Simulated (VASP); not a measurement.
Write the native input for VASP 6.6.1 that does the following.

* Task: relaxation of cell and atoms
* Functional: PBE
* Potentials or basis: VASP PAW PBE potentials, release 64 (Ta_pv, N)
* Cutoff: 600 eV
* k mesh: 17 × 17 × 17
* Occupations: fermi-dirac, width 0.08 eV
* Spin: no spin polarisation
* Dipole correction: no
* Further INCAR settings: ALGO = Normal; EDIFF = 1e-07; IBRION = 2; EDIFFG = -0.005; NSW = 60; ISIF = 3

The structure of TaN (rocksalt type) lies in POSCAR:

```
TaN
1.0
    0.0000000000      2.1544346900      2.1544346900
    2.1544346900      0.0000000000      2.1544346900
    2.1544346900      2.1544346900      0.0000000000
Ta N
1 1
Direct
    0.0000000000      0.0000000000      0.0000000000
    0.5000000000      0.5000000000      0.5000000000
```

One way to write it, as run:

INCAR

```
SYSTEM = TaN
  PREC = Accurate
  ENCUT = 600
  EDIFF = 1E-7
  ISMEAR = -1
  SIGMA = 0.08
  LREAL = .False.
  LASPH = .True.
  NELM = 80
  ALGO = Normal
  ISIF = 3
  LWAVE = .False.
  LCHARG = .False.
  GGA = PE
  IBRION = 2
  NSW = 60
  EDIFFG = -0.005
```

KPOINTS

```
Automatic mesh
0
Gamma
  17 17 17
  0 0 0
```

Potentials or basis: VASP PAW PBE potentials, release 64 (Ta_pv, N).

The run is started by

```bash
$ cat potpaw_PBE.64/Ta_pv/POTCAR potpaw_PBE.64/N/POTCAR > POTCAR
$ mpirun -np 1 vasp_std > vasp.out
```

It gave:

* Relaxed volume: 10.80 Å³/atom
* Relaxed cell: a = 3.126 Å, b = 3.126 Å, c = 3.126 Å, α = 60.00°, β = 60.00°, γ = 60.00°
* Space group after relaxing (to 0.1 Å): Fm-3m (No. 225)
* Energy gained by relaxing: 69.6 meV/atom
* Ionic steps: 17
* Pressure after relaxing: -0.1 GPa
* Band gap on the k mesh: zero (bands 8 and 9 overlap by 3.87 eV)

Caveat: the highest band is partly filled, so the run has too few bands; spin-orbit coupling is left out, which moves the levels of the heavy elements.

It took 84 s on 1 thread of Intel(R) Xeon(R) 6975P-C (Granite Rapids) (shared host), peak memory 0.19 GiB.
